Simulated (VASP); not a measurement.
# Zr3ZnN3 (P6/mmm) in VASP: single point with PBE

Aim: the single point of Zr3ZnN3 with PBE.

Everything below comes from runs of VASP 6.6.1. Logs are shortened: lines on timing, memory, paths and dates and some standing lists are left out, and cuts for length are marked.

## Step 1: The cell of the first run

Symmetry: P6/mmm, No. 191, hexagonal system. Conventional cell: a = 6.327 Å, b = 6.327 Å, c = 4.048 Å, α = 90.00°, β = 90.00°, γ = 120.00°. Zr (site symmetry mmm) has 2 N at 2.02 Å within 2.7 Å. Zn (site symmetry 6/mmm) has 6 N at 3.16 Å and 12 Zr at 3.76 Å and 2 Zn at 4.05 Å within 4.2 Å. Within 2.7 Å of N (site symmetry mmm) lie 2 Zr at 2.02 Å.

The cell was generated, and may not be a known phase.

## Step 2: Single point, PBE

Input file INCAR:

```
PREC     = Accurate       # precision mode
ENCUT    = 600            # plane-wave cutoff, eV
EDIFF    = 1E-6           # SCF threshold, eV
ISMEAR   = 0              # smearing method
SIGMA    = 0.2            # smearing width, eV
LREAL    = False          # projectors in reciprocal space
LASPH    = True           # aspherical terms in the spheres
NELM     = 120            # most SCF steps
ALGO     = Normal         # electronic algorithm
ISIF     = 2              # what is computed and relaxed
LWAVE    = False          # write WAVECAR
LCHARG   = True           # write CHGCAR
GGA      = PE             # functional
LELF     = True           # ELF
LVHAR    = True         
NBANDS   = 40             # bands
GGA_COMPAT= False
```

Input file KPOINTS:

```
regular mesh
0
Gamma
  4 4 3
```

Input file POSCAR:

```
Zr3ZnN3
1.0
    6.3267868987      0.0000000000      0.0000000000
   -3.1633934493      5.4791581786      0.0000000000
    0.0000000000      0.0000000000      4.0481671136
Zr Zn N
3 1 3
Direct
    0.5000000000      0.0000000000      0.0000000000
    0.0000000000      0.5000000000      0.0000000000
    0.5000000000      0.5000000000      0.0000000000
    0.0000000000      0.0000000000      0.5000000000
    0.5000000000      0.0000000000      0.5000000000
    0.0000000000      0.5000000000      0.5000000000
    0.5000000000      0.5000000000      0.5000000000
```

Potentials or basis: VASP PAW PBE potentials, release 64 (Zr_sv, Zn, N).

The run is started by

```sh
> cat potpaw_PBE.64/Zr_sv/POTCAR potpaw_PBE.64/Zn/POTCAR potpaw_PBE.64/N/POTCAR > POTCAR
> mpirun -np 1 vasp_std > vasp.out
```

OUTCAR:

```text
PREC = Accurate
   ENCUT = 600
   EDIFF = 1E-6
   ISMEAR = 0
   LREAL = False
   LASPH = True
   NELM = 120
   ISIF = 2
   GGA = PE

 ion  position               nearest neighbor table
   1  0.500  0.000  0.000-   5 2.02   5 2.02   3 3.16   3 3.16   2 3.16   2 3.16
   2  0.000  0.500  0.000-   6 2.02   6 2.02   3 3.16   3 3.16   1 3.16   1 3.16
   3  0.500  0.500  0.000-   7 2.02   7 2.02   1 3.16   1 3.16   2 3.16   2 3.16
   4  0.000  0.000  0.500-
   5  0.500  0.000  0.500-   1 2.02   1 2.02
   6  0.000  0.500  0.500-   2 2.02   2 2.02
   7  0.500  0.500  0.500-   3 2.02   3 2.02

  LATTYP: Found a hexagonal cell.
 ALAT       =     6.3267868987
 C/A-ratio  =     0.6398456560

  Lattice vectors:

 A1 = (   6.3267868987,   0.0000000000,   0.0000000000)
 A2 = (  -3.1633934493,   5.4791581786,   0.0000000000)
 A3 = (   0.0000000000,   0.0000000000,   4.0481671136)

Analysis of symmetry for initial positions (statically):
=====================================================================
 Subroutine PRICEL returns:
 Original cell was already a primitive cell.

 Routine SETGRP: Setting up the symmetry group for a
 hexagonal supercell.

 Subroutine GETGRP returns: Found 24 space group operations
 (whereof 24 operations were pure point group operations)
 out of a pool of 24 trial point group operations.

The static configuration has the point symmetry D_6h.

Analysis of symmetry for dynamics (positions and initial velocities):
=====================================================================
 Subroutine PRICEL returns:
 Original cell was already a primitive cell.

 Routine SETGRP: Setting up the symmetry group for a
 hexagonal supercell.

 Subroutine GETGRP returns: Found 24 space group operations
 (whereof 24 operations were pure point group operations)
 out of a pool of 24 trial point group operations.

The dynamic configuration has the point symmetry D_6h.

 Subroutine INISYM returns: Found 24 space group operations
 (whereof 24 operations are pure point group operations),
 and found     1 'primitive' translations

----------------------------------------------------------------------------------------

                                     Primitive cell

  volume of cell :     140.3316

  direct lattice vectors                    reciprocal lattice vectors
     6.326786899  0.000000000  0.000000000     0.158058113  0.091254894  0.000000000
    -3.163393449  5.479158179  0.000000000     0.000000000  0.182509788  0.000000000
     0.000000000  0.000000000  4.048167114     0.000000000  0.000000000  0.247025375

  length of vectors
     6.326786899  6.326786899  4.048167114     0.182509788  0.182509788  0.247025375

  position of ions in fractional coordinates (direct lattice)
     0.500000000  0.000000000  0.000000000
     1.000000000  0.500000000  0.000000000
     0.500000000  0.500000000  0.000000000
     0.000000000  0.000000000  0.500000000
     0.500000000  0.000000000  0.500000000
     1.000000000  0.500000000  0.500000000
     0.500000000  0.500000000  0.500000000

  ion indices of the primitive-cell ions
   primitive index   ion index
                 1           1
                 2           2
                 3           3
                 4           4
                 5           5
                 6           6
                 7           7

----------------------------------------------------------------------------------------

 KPOINTS: regular mesh

Automatic generation of k-mesh.
 Grid dimensions read from file:
 generate k-points for:    4    4    3

 Generating k-lattice:

  Cartesian coordinates                     Fractional coordinates (reciprocal lattice)
     0.039514528  0.022813724  0.000000000     0.250000000 -0.000000000  0.000000000
     0.000000000  0.045627447  0.000000000     0.000000000  0.250000000  0.000000000
     0.000000000  0.000000000  0.082341792     0.000000000  0.000000000  0.333333333

  Length of vectors
     0.045627447  0.045627447  0.082341792

  Shift w.r.t. Gamma in fractional coordinates (k-lattice)
     0.000000000  0.000000000  0.000000000

 Subroutine IBZKPT returns following result:
 ===========================================

 Found      8 irreducible k-points:

 Following reciprocal coordinates:
            Coordinates               Weight
  0.000000  0.000000  0.000000      1.000000
  0.250000  0.000000  0.000000      6.000000
  0.500000  0.000000  0.000000      3.000000
  0.250000  0.250000  0.000000      6.000000
  0.000000  0.000000  0.333333      2.000000
  0.250000  0.000000  0.333333     12.000000
  0.500000  0.000000  0.333333      6.000000
  0.250000  0.250000  0.333333     12.000000
   k-points           NKPTS =      8   k-points in BZ     NKDIM =      8   number of bands    NBANDS=     40
   number of dos      NEDOS =    301   number of ions     NIONS =      7
   total plane-waves  NPLWV =  93312
   dimension x,y,z NGX =    54 NGY =   54 NGZ =   32
   dimension x,y,z NGXF=   108 NGYF=  108 NGZF=   64
   ions per type =               3   1   3
   NGX,Y,Z   is equivalent  to a cutoff of  14.19, 14.19, 13.14 a.u.
   NGXF,Y,Z  is equivalent  to a cutoff of  28.38, 28.38, 26.28 a.u.
 SYSTEM =  unknown system
   PREC   = accura    normal or accurate (medium, high low for compatibility)
   ISTART =      0    job   : 0-new  1-cont  2-samecut
   ICHARG =      2    charge: 1-file 2-atom 10-const
   ISPIN  =      1    spin polarized calculation?
   LNONCOLLINEAR =      F non collinear calculations
   LSORBIT =      F    spin-orbit coupling
   LASPH  =      T    aspherical Exc in radial PAW
   ENCUT  =  600.0 eV  44.10 Ry    6.64 a.u.  12.64 12.64  8.09*2*pi/ulx,y,z
   NELM   =    120;   NELMIN=  2; NELMDL= -5     # of ELM steps
   EDIFF  = 0.1E-05   stopping-criterion for ELM
   LREAL  =      F    real-space projection
   EDIFFG = 0.1E-04   stopping-criterion for IOM
   NSW    =      0    number of steps for IOM
   IBRION =     -1    ionic relax: 0-MD 1-quasi-New 2-CG
   NFREE  =      0    steps in history (QN), initial steepest desc. (CG)
   ISIF   =      2    stress and relaxation
   ISYM   =      2    0-nonsym 1-usesym 2-fastsym
   POTIM  = 0.5000    time-step for ionic-motion
   TEBEG  =    0.0;   TEEND  =   0.0 temperature during run
   PSTRESS=    0.0 pullay stress
   NELECT =      63.0000    total number of electrons
   NUPDOWN=      -1.0000    fix difference up-down
   EMIN   =  10.00;   EMAX   =-10.00  energy-range for DOS
   EFERMI =   0.00;   METHOD = LEGACY
   ISMEAR =     0;   SIGMA  =   0.20  broadening in eV -4-tet -1-fermi 0-gaus
   EFERMI_NEDOS =   21; number of points for ismear=-14 and -15
   IALGO  =     38    algorithm
   IMIX   =      4    mixing-type and parameters
     AMIX     =   0.40;   BMIX     =  1.00
     AMIX_MAG =   1.60;   BMIX_MAG =  1.00
  volume/ion in A,a.u.               =      20.05       135.29
  Fermi-wavevector in a.u.,A,eV,Ry     =   1.253535  2.368838 21.379520  1.571350
  Thomas-Fermi vector in A             =   2.387383
   LORBIT       =      0    0 simple, 1 ext, 2 COOP (PROOUT), +10 PAW based schemes
   GGA     = PE    functional components
   LHFCALC =     F    Hartree Fock is set to
   AEXX    =    0.0000 exact exchange contribution
   IVDW    =     0    specifies the selected vdW correction
   LEPSILON=     F    determine dielectric tensor
   LRPA    =     F    only Hartree local field effects (RPA)
 non-spin polarized calculation
 Gauss-broadening in eV      SIGMA  =   0.20
  energy-cutoff  :      600.00
  volume of cell :      140.33
 maximum number of plane-waves:      4703
 NGX is ok and might be reduce to    54

 number of electron      62.9999997 magnetization

 Free energy of the ion-electron system (eV)
  ---------------------------------------------------
  ext. energy  EPLUGINS =         0.00000000
  ---------------------------------------------------
  free energy    TOTEN  =       -47.17286575 eV

  energy without entropy =      -47.00467225  energy(sigma->0) =      -47.08876900

 E-fermi :   4.3214     XC(G=0):  -9.8424

 val. band max:        4.3160186959   @ k =   0.2500   0.0000   0.0000
 cond. band min:       4.3253756803   @ k =   0.2500   0.2500   0.0000
 fundamental gap:      0.0093569844
 Fermi energy:         4.3213858165

 k-point     1 :       0.0000    0.0000    0.0000
  band No.  band energies     occupation
      1     -44.2707      2.00000
      2     -44.1890      2.00000
      3     -44.1890      2.00000
      4     -22.7580      2.00000
      5     -22.5939      2.00000
      6     -22.5939      2.00000
[... 32 lines left out ...]
     39       7.3143      0.00000
     40       7.5546      0.00000

 k-point     2 :       0.2500    0.0000    0.0000
  band No.  band energies     occupation
      1     -44.2604      2.00000
      2     -44.1995      2.00000
      3     -44.1890      2.00000
      4     -22.6875      2.00000
      5     -22.5708      2.00000
      6     -22.5403      2.00000
[... 32 lines left out ...]
     39       6.7382      0.00000
     40       7.2705      0.00000

 k-point     3 :       0.5000    0.0000    0.0000
  band No.  band energies     occupation
      1     -44.2437      2.00000
      2     -44.2165      2.00000
      3     -44.1890      2.00000
      4     -22.6407      2.00000
      5     -22.4340      2.00000
      6     -22.4305      2.00000
[... 32 lines left out ...]
     39       6.3636      0.00000
     40       6.4305      0.00000

 k-point     4 :       0.2500    0.2500    0.0000
  band No.  band energies     occupation
      1     -44.2437      2.00000
      2     -44.2164      2.00000
      3     -44.1890      2.00000
      4     -22.5860      2.00000
      5     -22.5540      2.00000
      6     -22.4113      2.00000
[... 32 lines left out ...]
     39       6.3575      0.00000
     40       6.3860      0.00000

 k-point     5 :       0.0000    0.0000    0.3333
  band No.  band energies     occupation
      1     -44.2680      2.00000
      2     -44.1864      2.00000
      3     -44.1864      2.00000
      4     -22.7493      2.00000
      5     -22.5863      2.00000
      6     -22.5863      2.00000
[... 32 lines left out ...]
     39       7.4050      0.00000
     40       8.9599      0.00000

 k-point     6 :       0.2500    0.0000    0.3333
  band No.  band energies     occupation
      1     -44.2577      2.00000
      2     -44.1969      2.00000
      3     -44.1864      2.00000
      4     -22.6791      2.00000
      5     -22.5632      2.00000
      6     -22.5330      2.00000
[... 32 lines left out ...]
     39       7.7382      0.00000
     40       8.6636      0.00000

 k-point     7 :       0.5000    0.0000    0.3333
  band No.  band energies     occupation
      1     -44.2410      2.00000
      2     -44.2138      2.00000
      3     -44.1865      2.00000
      4     -22.6327      2.00000
      5     -22.4484      2.00000
      6     -22.4272      2.00000
[... 32 lines left out ...]
     39       7.5498      0.00000
     40       8.4438      0.00000

 k-point     8 :       0.2500    0.2500    0.3333
  band No.  band energies     occupation
      1     -44.2410      2.00000
      2     -44.2138      2.00000
      3     -44.1865      2.00000
      4     -22.5781      2.00000
      5     -22.5465      2.00000
      6     -22.4484      2.00000
[... 32 lines left out ...]
     39       8.0112      0.00000
     40       8.6367      0.00000

------------------------ aborting loop because EDIFF is reached ----------------------------------------

  FORCE on cell =-STRESS in cart. coord.  units (eV):
  Direction    XX          YY          ZZ          XY          YZ          ZX
  --------------------------------------------------------------------------------------
  -------------------------------------------------------------------------------------
  Total        0.2390226      0.2390226     -0.1199935      0.0000000      0.0000000      0.0000000
  in kB        2.7289408      2.7289408     -1.3699761      0.0000000      0.0000000      0.0000000
  external PRESSURE =       1.3626352 kB  Pullay stress =       0.0000000 kB

 VOLUME and BASIS-vectors are now :
 -----------------------------------------------------------------------------
  energy-cutoff  :      600.00
  volume of cell :      140.33
      direct lattice vectors                 reciprocal lattice vectors
     6.326786899  0.000000000  0.000000000     0.158058113  0.091254894  0.000000000
    -3.163393449  5.479158179  0.000000000     0.000000000  0.182509788  0.000000000
     0.000000000  0.000000000  4.048167114     0.000000000  0.000000000  0.247025375

 POSITION                                       TOTAL-FORCE (eV/Angst)
 -----------------------------------------------------------------------------------
      3.16339      0.00000      0.00000        -0.000000      0.000000      0.000000
     -1.58170      2.73958      0.00000         0.000000      0.000000      0.000000
      1.58170      2.73958      0.00000        -0.000000      0.000000      0.000000
      0.00000      0.00000      2.02408        -0.000000      0.000000      0.000000
      3.16339      0.00000      2.02408        -0.000000      0.000000      0.000000
     -1.58170      2.73958      2.02408        -0.000000      0.000000      0.000000
      1.58170      2.73958      2.02408        -0.000000      0.000000      0.000000
 -----------------------------------------------------------------------------------
    total drift:                                0.000000     -0.000000     -0.000000

  FREE ENERGIE OF THE ION-ELECTRON SYSTEM (eV)
  ---------------------------------------------------
  free  energy   TOTEN  =       -47.1728657462 eV

  energy  without entropy=      -47.0046722525  energy(sigma->0) =      -47.08876900
```

It took 2 min on 1 thread of Intel Xeon 8481C, shared host; peak memory 0.31 GiB.

Results:

```yaml
Free_energy: -47.1729 eV
Pressure: 0.1 GPa
Band_gap_on_the_k_mesh: zero (an odd number of electrons rules out a gap without spin polarisation)
```

Stress tensor (GPa, compression positive):
```
 0.27  0.00  0.00
 0.00  0.27  0.00
 0.00  0.00 -0.14
```

Caveat: the k points lie up to 0.52 Å⁻¹ apart, too coarse for converged energies and pressures of a metal; an odd number of electrons without spin polarisation forces a metal; a magnetic or distorted state may lie lower.
